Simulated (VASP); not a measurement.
Wanted: the native input for a VASP 6.6.1 run.

```yaml
Task: single point
Functional: r2SCAN
Dispersion: rVV10
Potentials_or_basis: VASP PAW PBE potentials, release 64 (Bi_d, S)
Cutoff: 550 eV
k_mesh: 12 × 12 × 4
Occupations: fermi-dirac, width 0.03 eV
Spin: no spin polarisation
Dipole_correction: no
Further_INCAR_settings: ALGO = Normal; EDIFF = 1e-06; NBANDS = 36
```

BiS2:

```
Bi S
1.0
     3.89938    0.00000    0.00000
    -1.94969    3.37696    0.00000
     0.00000    0.00000   11.08107
Bi S
2 4
Direct
  0.66667 0.33333 0.25000
  0.33333 0.66667 0.75000
  0.33333 0.66667 0.40023
  0.66667 0.33333 0.90023
  0.33333 0.66667 0.09977
  0.66667 0.33333 0.59977
```

One way to write it, as run:

POSCAR

```
BiS2
1.0
    3.8993769948      0.0000000000      0.0000000000
   -1.9496884974      3.3769595364      0.0000000000
    0.0000000000      0.0000000000     11.0810692891
Bi S
2 4
Direct
    0.6666666667      0.3333333333      0.2500000000
    0.3333333333      0.6666666667      0.7500000000
    0.3333333333      0.6666666667      0.4002311774
    0.6666666667      0.3333333333      0.9002311774
    0.3333333333      0.6666666667      0.0997688226
    0.6666666667      0.3333333333      0.5997688226
```

INCAR.step1

```
ALGO = Normal
EDIFF = 1E-5
ENCUT = 550
GGA = PE
GGA_COMPAT = F
ISMEAR = -1
LASPH = T
LCHARG = F
LREAL = F
LWAVE = T
NBANDS = 36
NELM = 120
PREC = Accurate
SIGMA = 0.03
```

INCAR.step2

```
ALGO = Normal
BPARAM = 11.95
CPARAM = 0.0093
EDIFF = 1E-6
ENCUT = 550
GGA_COMPAT = F
ISIF = 2
ISMEAR = -1
ISTART = 1
IVDW_NL = 2
LASPH = T
LCHARG = F
LMIXTAU = T
LREAL = F
LUSE_VDW = T
LWAVE = F
METAGGA = R2SCAN
NBANDS = 36
NELM = 120
PREC = Accurate
SIGMA = 0.03
```

KPOINTS

```
k-points
0
Gamma
  12 12 4
```

Potentials or basis: VASP PAW PBE potentials, release 64 (Bi_d, S).

Command:

```bash
$ cat potpaw_PBE.64/Bi_d/POTCAR potpaw_PBE.64/S/POTCAR > POTCAR
$ cp INCAR.step1 INCAR
$ mpirun -np 1 vasp_std > vasp.out
$ cp INCAR.step2 INCAR
$ mpirun -np 1 vasp_std > vasp.out
```

Results of the run:

```yaml
Pressure: 0.1 GPa
Largest_force: 0.055 eV/Å
Band_gap_on_the_k_mesh: zero (bands 27 and 28 overlap by 1.28 eV)
```

Caveat: the PAW data sets were made with another functional, which shifts forces and pressure a little; spin-orbit coupling is left out, which moves the levels of the heavy elements.

It took 19 min on 1 thread of Oxide Virtual Turin-like Processor (shared host), peak memory 0.73 GiB.
